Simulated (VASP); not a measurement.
A run of VASP 6.6.1 is set up as follows.

The input INCAR:

```
PREC     = Accurate       # precision mode
ENCUT    = 520            # plane-wave cutoff, eV
EDIFF    = 1E-6           # SCF threshold, eV
ISMEAR   = -1             # smearing method
SIGMA    = 0.1            # smearing width, eV
LREAL    = F              # projectors in reciprocal space
LASPH    = T              # aspherical terms in the spheres
NELM     = 60             # most SCF steps
ALGO     = Normal         # electronic algorithm
ISIF     = 2              # what is computed and relaxed
LWAVE    = F              # write WAVECAR
LCHARG   = T              # write CHGCAR
GGA      = B5             # functional
ALDAX    = 1.0          
AGGAX    = 1.0          
AGGAC    = 1.0          
ALDAC    = 0.0          
LELF     = T              # ELF
LVHAR    = T            
NBANDS   = 17             # bands
```

Contents of KPOINTS:

```
regular mesh
0
Gamma
  12 12 12
```

File POSCAR:

```
Ni
1.0
    0.0000000000      2.4848462745      2.4848462745
    2.4848462745      0.0000000000      2.4848462745
    2.4848462745      2.4848462745      0.0000000000
Ni
2
Direct
    0.1250000000      0.1250000000      0.1250000000
    0.8750000000      0.8750000000      0.8750000000
```

Potentials or basis: VASP PAW PBE potentials, release 64 (Ni).

Run with:

```bash
$ cat potpaw_PBE.64/Ni/POTCAR > POTCAR
$ mpirun -np 1 vasp_std > vasp.out
```

**Question.** Predict the pressure.

**Answer.** 13.4 GPa.

**Question.** Predict the band gap on the k mesh.

**Answer.** Zero (bands 10 and 11 overlap by 0.33 eV).

Caveat: the cell stands under pressure; the PAW data sets were made with another functional, which shifts forces and pressure a little; the run has no spin polarisation. Spin polarisation is off, so any magnetic state and its effect on volume and gap are missing.

The BLYP single point behind this (2 atoms in its input) took 59 s on one MPI rank of Intel Xeon 8259CL. The host was shared, so the time is rough.
